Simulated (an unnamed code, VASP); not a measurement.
# One calculation of P, two programs

File INCAR:

```
SYSTEM = P
ALGO = Normal
EDIFF = 1E-6
ENCUT = 500
GGA = CA
GGA_COMPAT = .False.
ISIF = 2
ISMEAR = -1
LASPH = .True.
LCHARG = .True.
LELF = .True.
LREAL = .False.
LVHAR = .True.
LWAVE = .False.
NBANDS = 8
NELM = 120
PREC = Accurate
SIGMA = 0.1
```

File KPOINTS:

```
k-points
0
Gamma
  15 15 15
  0 0 0
```

The input POSCAR:

```
P
1.0
    2.4391376581      0.0000000000      0.0000000000
    0.0000000000      2.4391376581      0.0000000000
    0.0000000000      0.0000000000      2.4391376581
P
1
Direct
    0.0000000000      0.0000000000      0.0000000000
```

Input for the unnamed code:

```yaml
crystal:
  lattice:
    - [2.4391376581, 0.0, 0.0]
    - [0.0, 2.4391376581, 0.0]
    - [0.0, 0.0, 2.4391376581]
  atoms:
    - { symbol: P, position: [0.0, 0.0, 0.0] }
hamiltonian:
  xc: lda
  pseudopotentials:
    kind: paw
    paw:
      P: "pseudopotentials/P.paw"
basis:
  ecutwfc: 420
  fft_grid_basis: typed
kpoints:
  mp_grid: { grid: [15, 15, 15], shift: [0, 0, 0] }
magnetization:
  spin_polarized: false
scf:
  occupations: { method: fermi_dirac, width: 0.1 }
  lower_state_search: "off"
output:
  stress: true
  write_density: true
  write_potential: true
  elf: true
  volumetric_format: npy
```

Alike in both runs: task single point; functional LDA; k mesh 15 × 15 × 15; occupations fermi-dirac, width 0.1 eV; no spin polarisation.

|  | VASP | unnamed code |
| --- | --- | --- |
| version | VASP 6.6.1 | unnamed code |
| potentials or method | VASP PAW LDA potentials, release 64 (P) | plane waves (420 eV) with PAW, scalar-relativistic |
| plane-wave cutoff (eV) | 500 | 420 |
| valence electrons in the cell | 5 | 5 |

The unnamed code gave:

```
pressure (GPa) : -3.9
```

Estimate VASP's values.

pressure (GPa): -4.0.

The unnamed code warns that its potentials were made for another functional, while VASP's fit it. LDA's correlation is that of Perdew and Zunger in VASP and of Perdew and Wang (1992) in the unnamed code.

Time and hardware:

- unnamed code: 1.1 s of wall time on 2 threads of an Arm Neoverse V2, started by `dft run input.yaml --threads 2 --pin off --max-ram 5120MiB --backend cpu --events-out ev --progress --plain --runs-dir out`.

Each time is that of a single run on a shared host, so it is rough. A time includes anything else that the run computed. The unnamed code was a development build. These times show the scale of the cost.
